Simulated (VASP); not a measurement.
# PbO (Pbcm) in VASP: relaxation of cell and atoms with PBE

Aim: the relaxation of cell and atoms of PbO with PBE.

Everything below comes from runs of VASP 6.6.1. Logs are shortened: lines on timing, memory, paths and dates and some standing lists are left out, and cuts for length are marked.

## Step 1: The cell of the first run

The structure is orthorhombic, space group Pbcm (No. 57). Conventional cell: a = 5.876 Å, b = 5.476 Å, c = 4.743 Å, α = 90.00°, β = 90.00°, γ = 90.00°. Pb (site symmetry m) has 4 O at 2.17 to 2.50 Å within 2.9 Å. O (site symmetry m) has 5 Pb at 2.17 to 3.16 Å and 6 O at 2.97 to 3.15 Å within 3.2 Å.

## Step 2: Relaxation of cell and atoms, PBE

Contents of INCAR:

```
  PREC = Accurate
  ENCUT = 600
  EDIFF = 1E-6
  ISMEAR = -1
  SIGMA = 0.02
  LREAL = F
  LASPH = T
  NELM = 100
  ALGO = Normal
  ISIF = 3
  LWAVE = F
  LCHARG = F
  GGA = PE
  IBRION = 2
  NSW = 80
  EDIFFG = -0.01
```

Contents of KPOINTS:

```
regular mesh
0
Gamma
  4 6 6
```

Contents of POSCAR:

```
PbO
1.0
    5.8760000000      0.0000000000      0.0000000000
    0.0000000000      5.4760000000      0.0000000000
    0.0000000000      0.0000000000      4.7430000000
Pb O
4 4
Direct
    0.2310000000      0.0140000000      0.2500000000
    0.7690000000      0.9860000000      0.7500000000
    0.2310000000      0.4860000000      0.7500000000
    0.7690000000      0.5140000000      0.2500000000
    0.8680000000      0.0820000000      0.2500000000
    0.1320000000      0.9180000000      0.7500000000
    0.8680000000      0.4180000000      0.7500000000
    0.1320000000      0.5820000000      0.2500000000
```

Potentials or basis: VASP PAW PBE potentials, release 64 (Pb_d, O).

On the command line:

```sh
$ cat potpaw_PBE.64/Pb_d/POTCAR potpaw_PBE.64/O/POTCAR > POTCAR
$ mpirun -np 1 vasp_std > vasp.out
```

OUTCAR:

```text
PREC = Accurate
   ENCUT = 600
   EDIFF = 1E-6
   ISMEAR = -1
   LREAL = F
   LASPH = T
   NELM = 100
   ISIF = 3
   GGA = PE
   IBRION = 2
   NSW = 80
   EDIFFG = -0.01

 ion  position               nearest neighbor table
   1  0.231  0.014  0.250-   5 2.17   8 2.44   6 2.50   6 2.50   3 3.51   3 3.51   2 3.61   2 3.61
                             3 3.74   3 3.74   4 3.86   4 3.86   2 3.95   2 3.95
   2  0.769  0.986  0.750-   6 2.17   7 2.44   5 2.50   5 2.50   4 3.51   4 3.51   1 3.61   1 3.61
                             4 3.74   4 3.74   3 3.86   3 3.86   1 3.95   1 3.95
   3  0.231  0.486  0.750-   7 2.17   6 2.44   8 2.50   8 2.50   1 3.51   1 3.51   4 3.61   4 3.61
                             1 3.74   1 3.74   2 3.86   2 3.86   4 3.95   4 3.95
   4  0.769  0.514  0.250-   8 2.17   5 2.44   7 2.50   7 2.50   2 3.51   2 3.51   3 3.61   3 3.61
                             2 3.74   2 3.74   1 3.86   1 3.86   3 3.95   3 3.95
   5  0.868  0.082  0.250-   1 2.17   4 2.44   2 2.50   2 2.50
   6  0.132  0.918  0.750-   2 2.17   3 2.44   1 2.50   1 2.50
   7  0.868  0.418  0.750-   3 2.17   2 2.44   4 2.50   4 2.50
   8  0.132  0.582  0.250-   4 2.17   1 2.44   3 2.50   3 2.50

  LATTYP: Found a simple orthorhombic cell.
 ALAT       =     4.7430000000
 B/A-ratio  =     1.1545435378
 C/A-ratio  =     1.2388783470

  Lattice vectors:

 A1 = (   0.0000000000,   0.0000000000,  -4.7430000000)
 A2 = (   0.0000000000,   5.4760000000,   0.0000000000)
 A3 = (   5.8760000000,   0.0000000000,   0.0000000000)

Analysis of symmetry for initial positions (statically):
=====================================================================
 Subroutine PRICEL returns:
 Original cell was already a primitive cell.

 Routine SETGRP: Setting up the symmetry group for a
 simple orthorhombic supercell.

 Subroutine GETGRP returns: Found  8 space group operations
 (whereof  2 operations were pure point group operations)
 out of a pool of  8 trial point group operations.

The static configuration has the point symmetry S_2 .
 The point group associated with its full space group is D_2h.

Analysis of symmetry for dynamics (positions and initial velocities):
=====================================================================
 Subroutine PRICEL returns:
 Original cell was already a primitive cell.

 Routine SETGRP: Setting up the symmetry group for a
 simple orthorhombic supercell.

 Subroutine GETGRP returns: Found  8 space group operations
 (whereof  2 operations were pure point group operations)
 out of a pool of  8 trial point group operations.

The dynamic configuration has the point symmetry S_2 .
 The point group associated with its full space group is D_2h.

 Subroutine INISYM returns: Found  8 space group operations
 (whereof  2 operations are pure point group operations),
 and found     1 'primitive' translations

----------------------------------------------------------------------------------------

                                     Primitive cell

  volume of cell :     152.6154

  direct lattice vectors                    reciprocal lattice vectors
     5.876000000  0.000000000  0.000000000     0.170183799  0.000000000  0.000000000
     0.000000000  5.476000000  0.000000000     0.000000000  0.182615047  0.000000000
     0.000000000  0.000000000  4.743000000     0.000000000  0.000000000  0.210837023

  length of vectors
     5.876000000  5.476000000  4.743000000     0.170183799  0.182615047  0.210837023

  position of ions in fractional coordinates (direct lattice)
     0.231000000  0.014000000  0.250000000
     0.769000000  0.986000000  0.750000000
     0.231000000  0.486000000  0.750000000
     0.769000000  0.514000000  0.250000000
     0.868000000  0.082000000  0.250000000
     0.132000000  0.918000000  0.750000000
     0.868000000  0.418000000  0.750000000
     0.132000000  0.582000000  0.250000000

  ion indices of the primitive-cell ions
   primitive index   ion index
                 1           1
                 2           2
                 3           3
                 4           4
                 5           5
                 6           6
                 7           7
                 8           8

----------------------------------------------------------------------------------------

 KPOINTS: regular mesh

Automatic generation of k-mesh.
 Grid dimensions read from file:
 generate k-points for:    4    6    6

 Generating k-lattice:

  Cartesian coordinates                     Fractional coordinates (reciprocal lattice)
     0.042545950  0.000000000  0.000000000     0.250000000  0.000000000  0.000000000
     0.000000000  0.030435841  0.000000000     0.000000000  0.166666667  0.000000000
     0.000000000  0.000000000  0.035139504     0.000000000  0.000000000  0.166666667

  Length of vectors
     0.042545950  0.030435841  0.035139504

  Shift w.r.t. Gamma in fractional coordinates (k-lattice)
     0.000000000  0.000000000  0.000000000

 Subroutine IBZKPT returns following result:
 ===========================================

 Found     48 irreducible k-points:

 Following reciprocal coordinates:
            Coordinates               Weight
  0.000000  0.000000  0.000000      1.000000
  0.250000  0.000000  0.000000      2.000000
  0.500000  0.000000  0.000000      1.000000
  0.000000  0.166667  0.000000      2.000000
  0.250000  0.166667  0.000000      4.000000
  0.500000  0.166667  0.000000      2.000000
[... 16 lines left out ...]
  0.250000  0.500000  0.166667      4.000000
  0.500000  0.500000  0.166667      2.000000
 [... further k-points ...]
   k-points           NKPTS =     48   k-points in BZ     NKDIM =     48   number of bands    NBANDS=     48
   number of dos      NEDOS =    301   number of ions     NIONS =      8
   total plane-waves  NPLWV =  92160
   dimension x,y,z NGX =    48 NGY =   48 NGZ =   40
   dimension x,y,z NGXF=    96 NGYF=   96 NGZF=   80
   ions per type =               4   4
   NGX,Y,Z   is equivalent  to a cutoff of  13.58, 14.57, 14.02 a.u.
   NGXF,Y,Z  is equivalent  to a cutoff of  27.16, 29.14, 28.04 a.u.
 SYSTEM =  unknown system
   PREC   = accura    normal or accurate (medium, high low for compatibility)
   ISTART =      0    job   : 0-new  1-cont  2-samecut
   ICHARG =      2    charge: 1-file 2-atom 10-const
   ISPIN  =      1    spin polarized calculation?
   LNONCOLLINEAR =      F non collinear calculations
   LSORBIT =      F    spin-orbit coupling
   LASPH  =      T    aspherical Exc in radial PAW
   ENCUT  =  600.0 eV  44.10 Ry    6.64 a.u.  11.74 10.94  9.47*2*pi/ulx,y,z
   NELM   =    100;   NELMIN=  2; NELMDL= -5     # of ELM steps
   EDIFF  = 0.1E-05   stopping-criterion for ELM
   LREAL  =      F    real-space projection
   EDIFFG = -.1E-01   stopping-criterion for IOM
   NSW    =     80    number of steps for IOM
   IBRION =      2    ionic relax: 0-MD 1-quasi-New 2-CG
   NFREE  =      1    steps in history (QN), initial steepest desc. (CG)
   ISIF   =      3    stress and relaxation
   ISYM   =      2    0-nonsym 1-usesym 2-fastsym
   POTIM  = 0.5000    time-step for ionic-motion
   TEBEG  =    0.0;   TEEND  =   0.0 temperature during run
   PSTRESS=    0.0 pullay stress
   NELECT =      80.0000    total number of electrons
   NUPDOWN=      -1.0000    fix difference up-down
   EMIN   =  10.00;   EMAX   =-10.00  energy-range for DOS
   EFERMI =   0.00;   METHOD = LEGACY
   ISMEAR =    -1;   SIGMA  =   0.02  broadening in eV -4-tet -1-fermi 0-gaus
   EFERMI_NEDOS =   21; number of points for ismear=-14 and -15
   IALGO  =     38    algorithm
   IMIX   =      4    mixing-type and parameters
     AMIX     =   0.40;   BMIX     =  1.00
     AMIX_MAG =   1.60;   BMIX_MAG =  1.00
  volume/ion in A,a.u.               =      19.08       128.74
  Fermi-wavevector in a.u.,A,eV,Ry     =   1.319994  2.494427 23.706585  1.742385
  Thomas-Fermi vector in A             =   2.449852
   LORBIT       =      0    0 simple, 1 ext, 2 COOP (PROOUT), +10 PAW based schemes
   GGA     = PE    functional components
   LHFCALC =     F    Hartree Fock is set to
   AEXX    =    0.0000 exact exchange contribution
   IVDW    =     0    specifies the selected vdW correction
   LEPSILON=     F    determine dielectric tensor
   LRPA    =     F    only Hartree local field effects (RPA)
 conjugate gradient relaxation of ions
 non-spin polarized calculation
  energy-cutoff  :      600.00
  volume of cell :      152.62
 maximum number of plane-waves:      5122
 NGX is ok and might be reduce to    48

--------------------------------------- Ionic step        1  -------------------------------------------

 number of electron      80.0000004 magnetization

 Free energy of the ion-electron system (eV)
  ---------------------------------------------------
  ext. energy  EPLUGINS =         0.00000000
  ---------------------------------------------------
  free energy    TOTEN  =       -42.40453084 eV

  energy without entropy =      -42.40453084  energy(sigma->0) =      -42.40453084

------------------------ aborting loop because EDIFF is reached ----------------------------------------

  FORCE on cell =-STRESS in cart. coord.  units (eV):
  Direction    XX          YY          ZZ          XY          YZ          ZX
  --------------------------------------------------------------------------------------
  -------------------------------------------------------------------------------------
  Total        6.3472025     -1.3464761      1.6676977      0.0000000      0.0000000      0.0000000
  in kB       66.6338010    -14.1354900     17.5077192      0.0000000      0.0000000      0.0000000
  external PRESSURE =      23.3353434 kB  Pullay stress =       0.0000000 kB
[... 107 lines left out ...]
  FREE ENERGIE OF THE ION-ELECTRON SYSTEM (eV)
  ---------------------------------------------------
  free  energy   TOTEN  =       -42.6335640971 eV

  energy  without entropy=      -42.6335640971  energy(sigma->0) =      -42.63356410

 E-fermi :   5.1066     XC(G=0): -10.0114

 val. band max:        4.6116690180   @ k =   0.5000   0.1667   0.0000
 cond. band min:       6.6429987612   @ k =   0.5000   0.5000   0.3333
 fundamental gap:      2.0313297432
 Fermi energy:         5.1065733059

 k-point     1 :       0.0000    0.0000    0.0000
  band No.  band energies     occupation
      1     -12.7339      2.00000
      2     -12.6601      2.00000
      3     -12.5638      2.00000
      4     -12.5044      2.00000
      5     -10.8892      2.00000
      6     -10.8398      2.00000
[... 1213 lines left out ...]
     47      11.3817      0.00000
     48      11.3817      0.00000

 [... further k-points ...]

[... ionic steps 4 to 28 ...]

--------------------------------------- Ionic step       29  -------------------------------------------

 number of electron      80.0000015 magnetization

------------------------ aborting loop because EDIFF is reached ----------------------------------------
[... 79 lines left out ...]
--------------------------------------- Ionic step       31  -------------------------------------------

 number of electron      80.0000016 magnetization

 Free energy of the ion-electron system (eV)
  ---------------------------------------------------
  ext. energy  EPLUGINS =         0.00000000
  ---------------------------------------------------
  free energy    TOTEN  =       -42.88325155 eV

  energy without entropy =      -42.88325155  energy(sigma->0) =      -42.88325155

 E-fermi :   4.0930     XC(G=0):  -9.3202

 val. band max:        3.6331827158   @ k =   0.0000   0.0000   0.0000
 cond. band min:       5.8944331416   @ k =   0.5000   0.5000   0.3333
 fundamental gap:      2.2612504258
 Fermi energy:         4.0929510828

 k-point     1 :       0.0000    0.0000    0.0000
  band No.  band energies     occupation
      1     -13.6960      2.00000
      2     -13.6770      2.00000
      3     -13.5894      2.00000
      4     -13.4944      2.00000
      5     -11.8603      2.00000
      6     -11.8209      2.00000
[... 1250 lines left out ...]
  FREE ENERGIE OF THE ION-ELECTRON SYSTEM (eV)
  ---------------------------------------------------
  free  energy   TOTEN  =       -42.8832515528 eV

  energy  without entropy=      -42.8832515528  energy(sigma->0) =      -42.88325155

 reached required accuracy - stopping structural energy minimisation
```

It took 2.5 h on 1 thread of Oxide Virtual Turin-like, shared host; peak memory 0.49 GiB.

What came out:

| Item | Value |
| --- | --- |
| Free energy | -42.8833 eV |
| Relaxed volume | 21.87 Å³/atom |
| Relaxed cell | a = 6.273 Å, b = 5.814 Å, c = 4.797 Å, α = 90.00°, β = 90.00°, γ = 90.00° |
| Space group after relaxing (to 0.1 Å) | Pbcm (No. 57) |
| Energy gained by relaxing | 59.8 meV/atom |
| Ionic steps | 31 |
| Pressure after relaxing | 0.0 GPa |
| Largest force after relaxing | 0.008 eV/Å |
| Band gap on the k mesh | 2.26 eV (least direct gap 2.55 eV) |

Forces in eV/Å, atoms in the order of the input:
```
Pb  -0.007  0.002  0.000
Pb   0.007 -0.002  0.000
Pb  -0.007 -0.002  0.000
Pb   0.007  0.002  0.000
O    0.003 -0.006  0.000
O   -0.003  0.006  0.000
O    0.003  0.006  0.000
O   -0.003 -0.006  0.000
```

The path:
```csv
step,energy change (eV),largest force (eV/Å),pressure (GPa),volume (Å³)
1,0.0000,0.9476,2.33,152.62
2,-0.2236,0.9818,-1.98,158.75
3,-0.2290,0.9211,-1.49,157.79
4,-0.3368,0.2052,1.42,155.99
5,-0.3369,0.2306,1.33,156.04
6,-0.3938,0.1391,0.91,159.06
7,-0.4219,0.1789,0.48,163.65
8,-0.4366,0.1659,-0.71,167.11
9,-0.4366,0.1592,-0.65,166.94
10,-0.4494,0.1457,0.16,166.83
11,-0.4494,0.1492,0.22,166.83
12,-0.4564,0.1215,0.21,167.67
13,-0.4614,0.1510,0.26,169.80
14,-0.4619,0.1322,0.24,169.33
15,-0.4670,0.1161,-0.05,170.57
16,-0.4697,0.1085,-0.38,172.11
17,-0.4737,0.0652,0.10,172.13
18,-0.4737,0.0687,0.15,172.13
19,-0.4751,0.0558,0.12,172.60
20,-0.4769,0.0334,0.07,173.43
21,-0.4773,0.0447,0.00,175.11
22,-0.4776,0.0329,0.03,174.45
23,-0.4784,0.0356,-0.09,174.97
24,-0.4784,0.0350,-0.09,174.95
25,-0.4784,0.0282,0.16,174.68
26,-0.4786,0.0117,0.04,174.82
27,-0.4786,0.0117,0.04,174.82
28,-0.4786,0.0214,-0.02,174.89
29,-0.4786,0.0118,0.03,174.83
30,-0.4786,0.0113,0.03,174.83
31,-0.4787,0.0076,0.01,174.94
```

Final structure:
```
Pb O
1.0
     6.27255    0.00000    0.00000
     0.00000    5.81385    0.00000
     0.00000    0.00000    4.79711
Pb O
4 4
Direct
  0.21620 0.97937 0.25000
  0.78380 0.02063 0.75000
  0.21620 0.52063 0.75000
  0.78380 0.47937 0.25000
  0.87240 0.09741 0.25000
  0.12760 0.90259 0.75000
  0.87240 0.40259 0.75000
  0.12760 0.59741 0.25000
```

Caveat: spin-orbit coupling is left out, which moves the levels of the heavy elements.
